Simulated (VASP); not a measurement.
# N (P4_2/mnm) in VASP: relaxation of cell and atoms with PBE

Aim: the relaxation of cell and atoms of N with PBE.

Everything below comes from runs of VASP 6.6.1. Logs are shortened: lines on timing, memory, paths and dates and some standing lists are left out, and cuts for length are marked.

**1. The cell of the first run**

The structure is tetragonal, space group P4_2/mnm (No. 136). The conventional cell has a = 4.430 Å, b = 4.430 Å, c = 5.750 Å, α = 90.00°, β = 90.00°, γ = 90.00°. N (site symmetry m2m) has 1 N at 1.10 Å within 1.5 Å.

**2. Relaxation of cell and atoms, PBE**

Input file INCAR:

```
SYSTEM = N
  PREC = Accurate
  ENCUT = 1330
  EDIFF = 1E-7
  ISMEAR = 0
  SIGMA = 0.02
  LREAL = .FALSE.
  LASPH = .TRUE.
  NELM = 120
  ALGO = Normal
  ISIF = 3
  LWAVE = .FALSE.
  LCHARG = .FALSE.
  GGA = PE
  IBRION = 2
  NSW = 100
  EDIFFG = -0.01
  GGA_COMPAT = .FALSE.
  NELMIN = 4
```

Input file KPOINTS:

```
regular mesh
0
G
  6 6 4
  0 0 0
```

Input file POSCAR:

```
N
1.0
    4.4298367306      0.0000000000      0.0000000000
    0.0000000000      4.4298367306      0.0000000000
    0.0000000000      0.0000000000      5.7498034469
N
4
Direct
    0.9120522531      0.9120522531      0.0000000000
    0.5879477469      0.4120522531      0.5000000000
    0.0879477469      0.0879477469      0.0000000000
    0.4120522531      0.5879477469      0.5000000000
```

Potentials or basis: VASP PAW PBE potentials, release 64 (N_h).

Started as:

```
$ cat potpaw_PBE.64/N_h/POTCAR > POTCAR
$ mpirun -np 1 vasp_std > vasp.out
```

OUTCAR:

```text
SYSTEM = N
   PREC = Accurate
   ENCUT = 1330
   EDIFF = 1E-7
   ISMEAR = 0
   LREAL = .FALSE.
   LASPH = .TRUE.
   NELM = 120
   ISIF = 3
   GGA = PE
   IBRION = 2
   NSW = 100
   EDIFFG = -0.01
   NELMIN = 4

 ion  position               nearest neighbor table
   1  0.912  0.912  0.000-   3 1.10
   2  0.588  0.412  0.500-   4 1.10
   3  0.088  0.088  0.000-   1 1.10
   4  0.412  0.588  0.500-   2 1.10

  LATTYP: Found a simple tetragonal cell.
 ALAT       =     4.4298367306
 C/A-ratio  =     1.2979718659

  Lattice vectors:

 A1 = (   4.4298367306,   0.0000000000,   0.0000000000)
 A2 = (   0.0000000000,   4.4298367306,   0.0000000000)
 A3 = (   0.0000000000,   0.0000000000,   5.7498034469)

Analysis of symmetry for initial positions (statically):
=====================================================================
 Subroutine PRICEL returns:
 Original cell was already a primitive cell.

 Routine SETGRP: Setting up the symmetry group for a
 simple tetragonal supercell.

 Subroutine GETGRP returns: Found 16 space group operations
 (whereof  8 operations were pure point group operations)
 out of a pool of 16 trial point group operations.

The static configuration has the point symmetry D_2h.
 The point group associated with its full space group is D_4h.

Analysis of symmetry for dynamics (positions and initial velocities):
=====================================================================
 Subroutine PRICEL returns:
 Original cell was already a primitive cell.

 Routine SETGRP: Setting up the symmetry group for a
 simple tetragonal supercell.

 Subroutine GETGRP returns: Found 16 space group operations
 (whereof  8 operations were pure point group operations)
 out of a pool of 16 trial point group operations.

The dynamic configuration has the point symmetry D_2h.
 The point group associated with its full space group is D_4h.

 Subroutine INISYM returns: Found 16 space group operations
 (whereof  8 operations are pure point group operations),
 and found     1 'primitive' translations

----------------------------------------------------------------------------------------

                                     Primitive cell

  volume of cell :     112.8310

  direct lattice vectors                    reciprocal lattice vectors
     4.429836731  0.000000000  0.000000000     0.225741954  0.000000000  0.000000000
     0.000000000  4.429836731  0.000000000     0.000000000  0.225741954  0.000000000
     0.000000000  0.000000000  5.749803447     0.000000000  0.000000000  0.173918989

  length of vectors
     4.429836731  4.429836731  5.749803447     0.225741954  0.225741954  0.173918989

  position of ions in fractional coordinates (direct lattice)
     0.912052253  0.912052253  0.000000000
     0.587947747  0.412052253  0.500000000
     0.087947747  0.087947747  0.000000000
     0.412052253  0.587947747  0.500000000

  ion indices of the primitive-cell ions
   primitive index   ion index
                 1           1
                 2           2
                 3           3
                 4           4

----------------------------------------------------------------------------------------

 KPOINTS: regular mesh

Automatic generation of k-mesh.
 Grid dimensions read from file:
 generate k-points for:    6    6    4

 Generating k-lattice:

  Cartesian coordinates                     Fractional coordinates (reciprocal lattice)
     0.037623659  0.000000000  0.000000000     0.166666667  0.000000000  0.000000000
     0.000000000  0.037623659  0.000000000     0.000000000  0.166666667  0.000000000
     0.000000000  0.000000000  0.043479747     0.000000000  0.000000000  0.250000000

  Length of vectors
     0.037623659  0.037623659  0.043479747

  Shift w.r.t. Gamma in fractional coordinates (k-lattice)
     0.000000000  0.000000000  0.000000000

 Subroutine IBZKPT returns following result:
 ===========================================

 Found     30 irreducible k-points:

 Following reciprocal coordinates:
            Coordinates               Weight
  0.000000  0.000000  0.000000      1.000000
  0.166667  0.000000  0.000000      4.000000
  0.333333  0.000000  0.000000      4.000000
  0.500000  0.000000  0.000000      2.000000
  0.166667  0.166667  0.000000      4.000000
  0.333333  0.166667  0.000000      8.000000
[... 16 lines left out ...]
  0.333333  0.000000  0.500000      4.000000
  0.500000  0.000000  0.500000      2.000000
 [... further k-points ...]
   k-points           NKPTS =     30   k-points in BZ     NKDIM =     30   number of bands    NBANDS=     14
   number of dos      NEDOS =    301   number of ions     NIONS =      4
   total plane-waves  NPLWV = 204120
   dimension x,y,z NGX =    54 NGY =   54 NGZ =   70
   dimension x,y,z NGXF=   108 NGYF=  108 NGZF=  140
   ions per type =               4
   NGX,Y,Z   is equivalent  to a cutoff of  20.27, 20.27, 20.24 a.u.
   NGXF,Y,Z  is equivalent  to a cutoff of  40.53, 40.53, 40.48 a.u.
 SYSTEM =  N
   PREC   = accura    normal or accurate (medium, high low for compatibility)
   ISTART =      0    job   : 0-new  1-cont  2-samecut
   ICHARG =      2    charge: 1-file 2-atom 10-const
   ISPIN  =      1    spin polarized calculation?
   LNONCOLLINEAR =      F non collinear calculations
   LSORBIT =      F    spin-orbit coupling
   LASPH  =      T    aspherical Exc in radial PAW
   ENCUT  = 1330.0 eV  97.75 Ry    9.89 a.u.  13.17 13.17 17.10*2*pi/ulx,y,z
   NELM   =    120;   NELMIN=  4; NELMDL= -5     # of ELM steps
   EDIFF  = 0.1E-06   stopping-criterion for ELM
   LREAL  =      F    real-space projection
   EDIFFG = -.1E-01   stopping-criterion for IOM
   NSW    =    100    number of steps for IOM
   IBRION =      2    ionic relax: 0-MD 1-quasi-New 2-CG
   NFREE  =      1    steps in history (QN), initial steepest desc. (CG)
   ISIF   =      3    stress and relaxation
   ISYM   =      2    0-nonsym 1-usesym 2-fastsym
   POTIM  = 0.5000    time-step for ionic-motion
   TEBEG  =    0.0;   TEEND  =   0.0 temperature during run
   PSTRESS=    0.0 pullay stress
   NELECT =      20.0000    total number of electrons
   NUPDOWN=      -1.0000    fix difference up-down
   EMIN   =  10.00;   EMAX   =-10.00  energy-range for DOS
   EFERMI =   0.00;   METHOD = LEGACY
   ISMEAR =     0;   SIGMA  =   0.02  broadening in eV -4-tet -1-fermi 0-gaus
   EFERMI_NEDOS =   21; number of points for ismear=-14 and -15
   IALGO  =     38    algorithm
   IMIX   =      4    mixing-type and parameters
     AMIX     =   0.40;   BMIX     =  1.00
     AMIX_MAG =   1.60;   BMIX_MAG =  1.00
  volume/ion in A,a.u.               =      28.21       190.36
  Fermi-wavevector in a.u.,A,eV,Ry     =   0.919621  1.737831 11.506474  0.845702
  Thomas-Fermi vector in A             =   2.044835
   LORBIT       =      0    0 simple, 1 ext, 2 COOP (PROOUT), +10 PAW based schemes
   GGA     = PE    functional components
   LHFCALC =     F    Hartree Fock is set to
   AEXX    =    0.0000 exact exchange contribution
   IVDW    =     0    specifies the selected vdW correction
   LEPSILON=     F    determine dielectric tensor
   LRPA    =     F    only Hartree local field effects (RPA)
 conjugate gradient relaxation of ions
 non-spin polarized calculation
 Gauss-broadening in eV      SIGMA  =   0.02
  energy-cutoff  :     1330.00
  volume of cell :      112.83
 maximum number of plane-waves:     12478
 NGX is ok and might be reduce to    54

--------------------------------------- Ionic step        1  -------------------------------------------

 number of electron      20.0000001 magnetization

 Free energy of the ion-electron system (eV)
  ---------------------------------------------------
  ext. energy  EPLUGINS =         0.00000000
  ---------------------------------------------------
  free energy    TOTEN  =       -33.69874645 eV

  energy without entropy =      -33.69874645  energy(sigma->0) =      -33.69874645

------------------------ aborting loop because EDIFF is reached ----------------------------------------

  FORCE on cell =-STRESS in cart. coord.  units (eV):
  Direction    XX          YY          ZZ          XY          YZ          ZX
  --------------------------------------------------------------------------------------
  -------------------------------------------------------------------------------------
  Total        0.0129167      0.0129167     -0.0480057      0.0000000      0.0000000      0.0000000
  in kB        0.1834146      0.1834146     -0.6816712      0.0000000      0.0000000      0.0000000
  external PRESSURE =      -0.1049473 kB  Pullay stress =       0.0000000 kB
[... 175 lines left out ...]
  energy  without entropy=      -33.6990202540  energy(sigma->0) =      -33.69902025

--------------------------------------- Ionic step        6  -------------------------------------------

 number of electron      20.0000001 magnetization

 Free energy of the ion-electron system (eV)
  ---------------------------------------------------
  ext. energy  EPLUGINS =         0.00000000
  ---------------------------------------------------
  free energy    TOTEN  =       -33.69935408 eV

  energy without entropy =      -33.69935408  energy(sigma->0) =      -33.69935408

 E-fermi :  -6.9434     XC(G=0):  -5.7356

 val. band max:       -7.0361615731   @ k =   0.5000   0.5000   0.5000
 cond. band min:       0.3268429940   @ k =   0.0000   0.0000   0.0000
 fundamental gap:      7.3630045670
 Fermi energy:        -6.9433661194

 k-point     1 :       0.0000    0.0000    0.0000
  band No.  band energies     occupation
      1     -25.1489      2.00000
      2     -25.1213      2.00000
      3     -10.3836      2.00000
      4     -10.3836      2.00000
      5      -8.7323      2.00000
      6      -8.4151      2.00000
      7      -8.4151      2.00000
      8      -8.3511      2.00000
      9      -7.6475      2.00000
     10      -7.1310      2.00000
     11       0.3268      0.00000
     12       0.9799      0.00000
     13       1.2239      0.00000
     14       1.2239      0.00000
[... 375 lines left out ...]
 k-point    24 :       0.5000    0.0000    0.5000
  band No.  band energies     occupation
      1     -25.1301      2.00000
      2     -25.1301      2.00000
      3     -10.5089      2.00000
      4     -10.5089      2.00000
      5      -8.6244      2.00000
      6      -8.6244      2.00000
      7      -8.4059      2.00000
      8      -8.4059      2.00000
      9      -7.2014      2.00000
     10      -7.2014      2.00000
     11       0.7904      0.00000
     12       0.7904      0.00000
     13       1.2926      0.00000
     14       1.2926      0.00000

 [... further k-points ...]

------------------------ aborting loop because EDIFF is reached ----------------------------------------

  FORCE on cell =-STRESS in cart. coord.  units (eV):
  Direction    XX          YY          ZZ          XY          YZ          ZX
  --------------------------------------------------------------------------------------
  -------------------------------------------------------------------------------------
  Total       -0.0276887     -0.0276887     -0.0371119      0.0000000      0.0000000      0.0000000
  in kB       -0.3988535     -0.3988535     -0.5345944      0.0000000      0.0000000      0.0000000
  external PRESSURE =      -0.4441004 kB  Pullay stress =       0.0000000 kB
[... 19 lines left out ...]
  FREE ENERGIE OF THE ION-ELECTRON SYSTEM (eV)
  ---------------------------------------------------
  free  energy   TOTEN  =       -33.6993540813 eV

  energy  without entropy=      -33.6993540813  energy(sigma->0) =      -33.69935408

 reached required accuracy - stopping structural energy minimisation
```

It took 5.8 min on 1 thread of AMD EPYC 9R45 (Zen 5), shared host; peak memory 0.53 GiB.

Results:

- Free energy: -33.6994 eV
- Relaxed volume: 27.81 Å³/atom
- Relaxed cell: a = 4.410 Å, b = 4.410 Å, c = 5.719 Å, α = 90.00°, β = 90.00°, γ = 90.00°
- Space group after relaxing (to 0.1 Å): P4_2/mnm (No. 136)
- Energy gained by relaxing: 0.2 meV/atom
- Ionic steps: 6
- Pressure after relaxing: 0.0 GPa
- Largest force after relaxing: 0.008 eV/Å
- Band gap on the k mesh: 7.36 eV (least direct gap 7.46 eV)

Forces on the atoms (eV/Å):
```
N   -0.005 -0.005  0.000
N    0.005 -0.005  0.000
N    0.005  0.005  0.000
N   -0.005  0.005  0.000
```

The path:
```csv
step,energy change (eV),largest force (eV/Å),pressure (GPa),volume (Å³)
1,0.0000,0.0540,-0.01,112.83
2,0.0035,0.7019,-0.80,112.80
3,0.0000,0.0012,-0.07,112.83
4,-0.0001,0.0008,-0.06,112.67
5,-0.0003,0.0018,-0.06,112.19
6,-0.0006,0.0077,-0.04,111.22
```

Final structure:
```
N
1.0
     4.41001    0.00000    0.00000
     0.00000    4.41001    0.00000
     0.00000    0.00000    5.71900
N
4
Direct
  0.91163 0.91163 0.00000
  0.58837 0.41163 0.50000
  0.08837 0.08837 0.00000
  0.41163 0.58837 0.50000
```

Caveat: this functional lacks dispersion, which holds the molecules together, so the pressure and a relaxed volume are unreliable; this functional lacks dispersion, which binds layers or chains, so the pressure and a relaxed spacing across them are unreliable. A k mesh can miss the band edges.
